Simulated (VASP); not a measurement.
Set up this calculation in VASP 6.6.1, as the native input.

```
Task                   : single point
Functional             : PBE
Potentials or basis    : VASP PAW PBE potentials, release 64 (W_sv)
Cutoff                 : 500 eV
k mesh                 : 18 × 18 × 18
Occupations            : gaussian, width 0.1 eV
Spin                   : no spin polarisation
Dipole correction      : no
Further INCAR settings : ALGO = Normal; EDIFF = 1e-06; NBANDS = 13
```

The structure of W lies in POSCAR:

```
W
1.0
   -1.5426678996      1.5426678996      1.5426678996
    1.5426678996     -1.5426678996      1.5426678996
    1.5426678996      1.5426678996     -1.5426678996
W
1
Direct
    0.0000000000      0.0000000000      0.0000000000
```

These files were run (other wordings do the same):

INCAR

```
ALGO     = Normal         # electronic algorithm
EDIFF    = 1E-6           # SCF threshold, eV
ENCUT    = 500            # plane-wave cutoff, eV
GGA      = PE             # functional
GGA_COMPAT= False        
ISIF     = 2              # what is computed and relaxed
ISMEAR   = 0              # smearing method
LASPH    = True           # aspherical terms in the spheres
LCHARG   = True           # write CHGCAR
LELF     = True           # ELF
LREAL    = False          # projectors in reciprocal space
LVHAR    = True         
LWAVE    = False          # write WAVECAR
NBANDS   = 13             # bands
NELM     = 120            # most SCF steps
PREC     = Accurate       # precision mode
SIGMA    = 0.1            # smearing width, eV
```

KPOINTS

```
k-points
0
Gamma
  18 18 18
```

Potentials or basis: VASP PAW PBE potentials, release 64 (W_sv).

Run with:

```console
$ cat potpaw_PBE.64/W_sv/POTCAR > POTCAR
$ mpirun -np 1 vasp_std > vasp.out
```

It gave:

```yaml
Pressure: 35.9 GPa
Band_gap_on_the_k_mesh: zero (bands 7 and 8 overlap by 7.11 eV)
```

Caveat: the cell stands under pressure; spin-orbit coupling is left out, which moves the levels of the heavy elements.

Wall time 34 s on 1 thread of Intel(R) Xeon(R) Processor (Emerald Rapids), with other jobs on the host, peak memory 0.15 GiB.
